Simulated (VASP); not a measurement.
A run of VASP 6.6.1:

File INCAR:

```
  PREC = Accurate
  ENCUT = 500
  EDIFF = 1E-6
  ISMEAR = 0
  SIGMA = 0.1
  LREAL = False
  LASPH = True
  NELM = 120
  ALGO = Normal
  ISIF = 2
  LWAVE = False
  LCHARG = True
  GGA = PE
  LELF = True
  LVHAR = True
  NBANDS = 25
  GGA_COMPAT = False
```

Contents of KPOINTS:

```
Automatic mesh
0
Gamma
  12 12 12
```

The input POSCAR:

```
In2TeH2
1.0
   -2.2607366727      2.2607366727      4.8943036327
    2.2607366727     -2.2607366727      4.8943036327
    2.2607366727      2.2607366727     -4.8943036327
In Te H
2 1 2
Direct
    0.7500000000      0.2500000000      0.5000000000
    0.2500000000      0.7500000000      0.5000000000
    0.0000000000      0.0000000000      0.0000000000
    0.6909633801      0.6909633801      0.0000000000
    0.3090366199      0.3090366199      0.0000000000
```

Potentials or basis: VASP PAW PBE potentials, release 64 (In_d, Te, H).

Launch:

```console
$ cat potpaw_PBE.64/In_d/POTCAR potpaw_PBE.64/Te/POTCAR potpaw_PBE.64/H/POTCAR > POTCAR
$ mpirun -np 1 vasp_std > vasp.out
```

Hardware: 1 thread of AMD EPYC 7R43 64-Core Processor (Zen 3) (shared host).

Problem. How long does it take, and how much memory?

Solution. Run time: 14 min on 1 thread of AMD EPYC 7R43 64-Core Processor (Zen 3), on a shared host, peak memory 0.54 GiB. Counts: scf iterations 14, k points 163.
